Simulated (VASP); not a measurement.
# Ni2O (Fd-3m) in VASP: a series of runs

The runs below take Ni2O through single point, relaxation of cell and atoms, with PBE.

All numbers are computed with VASP 6.6.1; they aren't measurements. Logs are shortened: lines on timing, memory, paths and dates and some standing lists are left out, and cuts for length are marked.

### Step 1. The cell of the first run

It takes space group Fd-3m (No. 227, cubic). The conventional cell has a = 8.196 Å, b = 8.196 Å, c = 8.196 Å, α = 90.00°, β = 90.00°, γ = 90.00°. Ni (site symmetry -3m) has 2 O at 1.77 Å within 2.4 Å. Within 2.4 Å of O (site symmetry -43m) lie 4 Ni at 1.77 Å.

### Step 2. Single point, PBE

The input, INCAR:

```
SYSTEM = Ni2O
  PREC = Accurate
  ENCUT = 520
  EDIFF = 1E-6
  ISMEAR = 0
  SIGMA = 0.1
  LREAL = .False.
  LASPH = .True.
  NELM = 100
  ALGO = Normal
  ISIF = 2
  LWAVE = .False.
  LCHARG = .False.
  GGA = PE
  NBANDS = 35
```

The input, KPOINTS:

```
Automatic mesh
0
Gamma
  4 4 4
  0 0 0
```

The input, POSCAR:

```
Ni2O
1.0
    0.0000000000      4.0979852341      4.0979852341
    4.0979852341      0.0000000000      4.0979852341
    4.0979852341      4.0979852341      0.0000000000
Ni O
4 2
Direct
    0.6250000000      0.6250000000      0.6250000000
    0.1250000000      0.6250000000      0.6250000000
    0.6250000000      0.6250000000      0.1250000000
    0.6250000000      0.1250000000      0.6250000000
    0.5000000000      0.5000000000      0.5000000000
    0.7500000000      0.7500000000      0.7500000000
```

Potentials or basis: VASP PAW PBE potentials, release 64 (Ni, O).

Run with:

```console
cat potpaw_PBE.64/Ni/POTCAR potpaw_PBE.64/O/POTCAR > POTCAR
mpirun -np 1 vasp_std > vasp.out
```

OUTCAR:

```text
SYSTEM = Ni2O
   PREC = Accurate
   ENCUT = 520
   EDIFF = 1E-6
   ISMEAR = 0
   LREAL = .False.
   LASPH = .True.
   NELM = 100
   ISIF = 2
   GGA = PE

 ion  position               nearest neighbor table
   1  0.625  0.625  0.625-   5 1.77   6 1.77   4 2.90   2 2.90   3 2.90   3 2.90   4 2.90   2 2.90

   2  0.125  0.625  0.625-   5 1.77   6 1.77   1 2.90   3 2.90   4 2.90   1 2.90   3 2.90   4 2.90

   3  0.625  0.625  0.125-   5 1.77   6 1.77   1 2.90   1 2.90   2 2.90   4 2.90   4 2.90   2 2.90

   4  0.625  0.125  0.625-   5 1.77   6 1.77   1 2.90   3 2.90   1 2.90   2 2.90   3 2.90   2 2.90

   5  0.500  0.500  0.500-   2 1.77   3 1.77   4 1.77   1 1.77
   6  0.750  0.750  0.750-   2 1.77   3 1.77   4 1.77   1 1.77

  LATTYP: Found a face centered cubic cell.
 ALAT       =     8.1959704682

  Lattice vectors:

 A1 = (   0.0000000000,   4.0979852341,   4.0979852341)
 A2 = (   4.0979852341,   0.0000000000,   4.0979852341)
 A3 = (   4.0979852341,   4.0979852341,   0.0000000000)

Analysis of symmetry for initial positions (statically):
=====================================================================
 Subroutine PRICEL returns:
 Original cell was already a primitive cell.

 Routine SETGRP: Setting up the symmetry group for a
 face centered cubic supercell.

 Subroutine GETGRP returns: Found 48 space group operations
 (whereof 24 operations were pure point group operations)
 out of a pool of 48 trial point group operations.

The static configuration has the point symmetry T_d .
 The point group associated with its full space group is O_h .

Analysis of symmetry for dynamics (positions and initial velocities):
=====================================================================
 Subroutine PRICEL returns:
 Original cell was already a primitive cell.

 Routine SETGRP: Setting up the symmetry group for a
 face centered cubic supercell.

 Subroutine GETGRP returns: Found 48 space group operations
 (whereof 24 operations were pure point group operations)
 out of a pool of 48 trial point group operations.

The dynamic configuration has the point symmetry T_d .
 The point group associated with its full space group is O_h .

 Subroutine INISYM returns: Found 48 space group operations
 (whereof 24 operations are pure point group operations),
 and found     1 'primitive' translations

----------------------------------------------------------------------------------------

                                     Primitive cell

  volume of cell :     137.6389

  direct lattice vectors                    reciprocal lattice vectors
     0.000000000  4.097985234  4.097985234    -0.122011177  0.122011177  0.122011177
     4.097985234  0.000000000  4.097985234     0.122011177 -0.122011177  0.122011177
     4.097985234  4.097985234  0.000000000     0.122011177  0.122011177 -0.122011177

  length of vectors
     5.795426296  5.795426296  5.795426296     0.211329557  0.211329557  0.211329557

  position of ions in fractional coordinates (direct lattice)
     0.625000000  0.625000000  0.625000000
     0.125000000  0.625000000  0.625000000
     0.625000000  0.625000000  0.125000000
     0.625000000  0.125000000  0.625000000
     0.500000000  0.500000000  0.500000000
     0.750000000  0.750000000  0.750000000

  ion indices of the primitive-cell ions
   primitive index   ion index
                 1           1
                 2           2
                 3           3
                 4           4
                 5           5
                 6           6

----------------------------------------------------------------------------------------

 KPOINTS: Automatic mesh

Automatic generation of k-mesh.
 Grid dimensions read from file:
 generate k-points for:    4    4    4

 Generating k-lattice:

  Cartesian coordinates                     Fractional coordinates (reciprocal lattice)
    -0.030502794  0.030502794  0.030502794     0.250000000  0.000000000  0.000000000
     0.030502794 -0.030502794  0.030502794     0.000000000  0.250000000  0.000000000
     0.030502794  0.030502794 -0.030502794     0.000000000  0.000000000  0.250000000

  Length of vectors
     0.052832389  0.052832389  0.052832389

  Shift w.r.t. Gamma in fractional coordinates (k-lattice)
     0.000000000  0.000000000  0.000000000

 Subroutine IBZKPT returns following result:
 ===========================================

 Found      8 irreducible k-points:

 Following reciprocal coordinates:
            Coordinates               Weight
  0.000000  0.000000  0.000000      1.000000
  0.250000  0.000000  0.000000      8.000000
  0.500000  0.000000  0.000000      4.000000
  0.250000  0.250000  0.000000      6.000000
  0.500000  0.250000  0.000000     24.000000
 -0.250000  0.250000  0.000000     12.000000
  0.500000  0.500000  0.000000      3.000000
 -0.250000  0.500000  0.250000      6.000000
   k-points           NKPTS =      8   k-points in BZ     NKDIM =      8   number of bands    NBANDS=     35
   number of dos      NEDOS =    301   number of ions     NIONS =      6
   total plane-waves  NPLWV = 110592
   dimension x,y,z NGX =    48 NGY =   48 NGZ =   48
   dimension x,y,z NGXF=    96 NGYF=   96 NGZF=   96
   ions per type =               4   2
   NGX,Y,Z   is equivalent  to a cutoff of  13.77, 13.77, 13.77 a.u.
   NGXF,Y,Z  is equivalent  to a cutoff of  27.54, 27.54, 27.54 a.u.
 SYSTEM =  Ni2O
   PREC   = accura    normal or accurate (medium, high low for compatibility)
   ISTART =      0    job   : 0-new  1-cont  2-samecut
   ICHARG =      2    charge: 1-file 2-atom 10-const
   ISPIN  =      1    spin polarized calculation?
   LNONCOLLINEAR =      F non collinear calculations
   LSORBIT =      F    spin-orbit coupling
   LASPH  =      T    aspherical Exc in radial PAW
   ENCUT  =  520.0 eV  38.22 Ry    6.18 a.u.  10.78 10.78 10.78*2*pi/ulx,y,z
   NELM   =    100;   NELMIN=  2; NELMDL= -5     # of ELM steps
   EDIFF  = 0.1E-05   stopping-criterion for ELM
   LREAL  =      F    real-space projection
   EDIFFG = 0.1E-04   stopping-criterion for IOM
   NSW    =      0    number of steps for IOM
   IBRION =     -1    ionic relax: 0-MD 1-quasi-New 2-CG
   NFREE  =      0    steps in history (QN), initial steepest desc. (CG)
   ISIF   =      2    stress and relaxation
   ISYM   =      2    0-nonsym 1-usesym 2-fastsym
   POTIM  = 0.5000    time-step for ionic-motion
   TEBEG  =    0.0;   TEEND  =   0.0 temperature during run
   PSTRESS=    0.0 pullay stress
   NELECT =      52.0000    total number of electrons
   NUPDOWN=      -1.0000    fix difference up-down
   EMIN   =  10.00;   EMAX   =-10.00  energy-range for DOS
   EFERMI =   0.00;   METHOD = LEGACY
   ISMEAR =     0;   SIGMA  =   0.10  broadening in eV -4-tet -1-fermi 0-gaus
   EFERMI_NEDOS =   21; number of points for ismear=-14 and -15
   IALGO  =     38    algorithm
   IMIX   =      4    mixing-type and parameters
     AMIX     =   0.40;   BMIX     =  1.00
     AMIX_MAG =   1.60;   BMIX_MAG =  1.00
  volume/ion in A,a.u.               =      22.94       154.81
  Fermi-wavevector in a.u.,A,eV,Ry     =   1.183484  2.236460 19.056773  1.400633
  Thomas-Fermi vector in A             =   2.319717
   LORBIT       =      0    0 simple, 1 ext, 2 COOP (PROOUT), +10 PAW based schemes
   GGA     = PE    functional components
   LHFCALC =     F    Hartree Fock is set to
   AEXX    =    0.0000 exact exchange contribution
   IVDW    =     0    specifies the selected vdW correction
   LEPSILON=     F    determine dielectric tensor
   LRPA    =     F    only Hartree local field effects (RPA)
 non-spin polarized calculation
 Gauss-broadening in eV      SIGMA  =   0.10
  energy-cutoff  :      520.00
  volume of cell :      137.64
 maximum number of plane-waves:      3719
 NGX is ok and might be reduce to    48
   NGX = 21   NGY = 21   NGZ = 21

 number of electron      51.9999974 magnetization

 Free energy of the ion-electron system (eV)
  ---------------------------------------------------
  ext. energy  EPLUGINS =         0.00000000
  ---------------------------------------------------
  free energy    TOTEN  =       -31.52657821 eV

  energy without entropy =      -31.48662126  energy(sigma->0) =      -31.50659974

 E-fermi :   1.0013     XC(G=0):  -7.6798

 val. band max:        0.9729529028   @ k =   0.5000   0.5000   0.0000
 cond. band min:       1.0119793193   @ k =   0.5000   0.2500   0.0000
 fundamental gap:      0.0390264165
 Fermi energy:         1.0012517879

 k-point     1 :       0.0000    0.0000    0.0000
  band No.  band energies     occupation
      1     -20.1867      2.00000
      2     -19.3282      2.00000
      3      -6.9880      2.00000
      4      -6.9880      2.00000
      5      -6.9880      2.00000
      6      -4.8678      2.00000
[... 27 lines left out ...]
     34       5.7731      0.00000
     35       7.7476      0.00000

 k-point     2 :       0.2500    0.0000    0.0000
  band No.  band energies     occupation
      1     -20.1033      2.00000
      2     -19.4257      2.00000
      3      -6.9267      2.00000
      4      -6.9267      2.00000
      5      -6.7337      2.00000
      6      -5.2533      2.00000
[... 27 lines left out ...]
     34       6.3681      0.00000
     35       7.2457      0.00000

 k-point     3 :       0.5000    0.0000    0.0000
  band No.  band energies     occupation
      1     -19.9855      2.00000
      2     -19.5577      2.00000
      3      -6.8580      2.00000
      4      -6.8580      2.00000
      5      -6.2090      2.00000
      6      -5.8899      2.00000
[... 27 lines left out ...]
     34       7.0435      0.00000
     35       7.1552      0.00000
[... 115 lines left out ...]
 k-point     7 :       0.5000    0.5000    0.0000
  band No.  band energies     occupation
      1     -19.7762      2.00000
      2     -19.7762      2.00000
      3      -6.7229      2.00000
      4      -6.7229      2.00000
      5      -6.0278      2.00000
      6      -6.0278      2.00000
[... 27 lines left out ...]
     34       5.9157      0.00000
     35       8.6180      0.00000

 k-point     8 :      -0.2500    0.5000    0.2500
  band No.  band energies     occupation
      1     -19.7763      2.00000
      2     -19.7763      2.00000
      3      -6.7287      2.00000
      4      -6.7287      2.00000
      5      -6.0140      2.00000
      6      -6.0140      2.00000
[... 27 lines left out ...]
     34       6.7614      0.00000
     35       7.7756      0.00000

------------------------ aborting loop because EDIFF is reached ----------------------------------------

  FORCE on cell =-STRESS in cart. coord.  units (eV):
  Direction    XX          YY          ZZ          XY          YZ          ZX
  --------------------------------------------------------------------------------------
  -------------------------------------------------------------------------------------
  Total        0.3692115      0.3692115      0.3692115     -0.0000000      0.0000000      0.0000000
  in kB        4.2977847      4.2977847      4.2977847     -0.0000000      0.0000000      0.0000000
  external PRESSURE =       4.2977847 kB  Pullay stress =       0.0000000 kB

 VOLUME and BASIS-vectors are now :
 -----------------------------------------------------------------------------
  energy-cutoff  :      520.00
  volume of cell :      137.64
      direct lattice vectors                 reciprocal lattice vectors
     0.000000000  4.097985234  4.097985234    -0.122011177  0.122011177  0.122011177
     4.097985234  0.000000000  4.097985234     0.122011177 -0.122011177  0.122011177
     4.097985234  4.097985234  0.000000000     0.122011177  0.122011177 -0.122011177

 POSITION                                       TOTAL-FORCE (eV/Angst)
 -----------------------------------------------------------------------------------
      5.12248      5.12248      5.12248         0.000000      0.000000     -0.000000
      5.12248      3.07349      3.07349         0.000000      0.000000     -0.000000
      3.07349      3.07349      5.12248        -0.000000      0.000000     -0.000000
      3.07349      5.12248      3.07349         0.000000      0.000000     -0.000000
      4.09799      4.09799      4.09799        -0.000000     -0.000000     -0.000000
      6.14698      6.14698      6.14698         0.000000      0.000000      0.000000
 -----------------------------------------------------------------------------------
    total drift:                                0.000000     -0.000000     -0.000000

  FREE ENERGIE OF THE ION-ELECTRON SYSTEM (eV)
  ---------------------------------------------------
  free  energy   TOTEN  =       -31.5265782112 eV

  energy  without entropy=      -31.4866212622  energy(sigma->0) =      -31.50659974
```

Wall time 40 s (1 thread of AMD EPYC 9R45 (Zen 5), shared host); peak memory 0.28 GiB.

What came out:

```yaml
Free_energy: -31.5266 eV
Pressure: 0.4 GPa
Band_gap_on_the_k_mesh: zero (bands 26 and 27 overlap by 0.97 eV)
```

Caveat: the run has no spin polarisation. With open d or f shells a metallic result of PBE can be an artefact of self-interaction; +U or a hybrid may open a gap.

(Continued in part 2 of 2.)

The gap in the log of VASP goes by the Fermi energy; the results here count the filled bands.